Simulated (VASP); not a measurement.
Input of a VASP 6.6.1 run:

INCAR

```
  PREC = Accurate
  ENCUT = 400
  EDIFF = 1E-8
  ISMEAR = -1
  SIGMA = 0.05
  LREAL = False
  LASPH = True
  NELM = 120
  ALGO = Normal
  ISIF = 2
  LWAVE = False
  LCHARG = False
  GGA = CA
  LEFG = True
  NBANDS = 20
  GGA_COMPAT = False
```

KPOINTS

```
Automatic mesh
0
Gamma
  12 12 6
```

The input POSCAR:

```
Ta
1.0
    2.9669564710      0.0000000000      0.0000000000
   -1.4834782355      2.5694596758      0.0000000000
    0.0000000000      0.0000000000      4.8064694830
Ta
2
Direct
    0.2733333333      0.6366666667      0.2050000000
    0.7266666667      0.3633333333      0.7950000000
```

Potentials or basis: VASP PAW LDA potentials, release 64 (Ta_sv_GW).

Run with:

```sh
$ cat potpaw_LDA.64/Ta_sv_GW/POTCAR > POTCAR
$ mpirun -np 1 vasp_std > vasp.out
```

Task: What does it give for the largest force?

Result: 4.162 eV/Å.

Task: Predict the pressure.

Result: 7.4 GPa.

Task: Estimate the band gap on the k mesh.

Result: Zero (bands 13 and 14 overlap by 1.20 eV).

Stress tensor (GPa, compression positive):
```
8.95 3.73 0.09
3.73 4.65 0.05
0.09 0.05 8.58
```

Caveat: the cell differs from its parent crystal (shortest bond scaled by 0.82); the cell stands under pressure; without QUAD_EFG the Cq values of the log hold for a quadrupole moment of 1 mb, not for the nuclei; spin-orbit coupling is left out, which moves the levels of the heavy elements; forces of over 1 eV/Å act on the atoms, so gaps and moduli don't describe the material at rest.

Cost: the VASP run behind this (2 atoms in its input) needed 1.7 min of wall time on one MPI rank of Intel Xeon Platinum 8259CL (Skylake/Cascade Lake). The host was shared with other jobs.
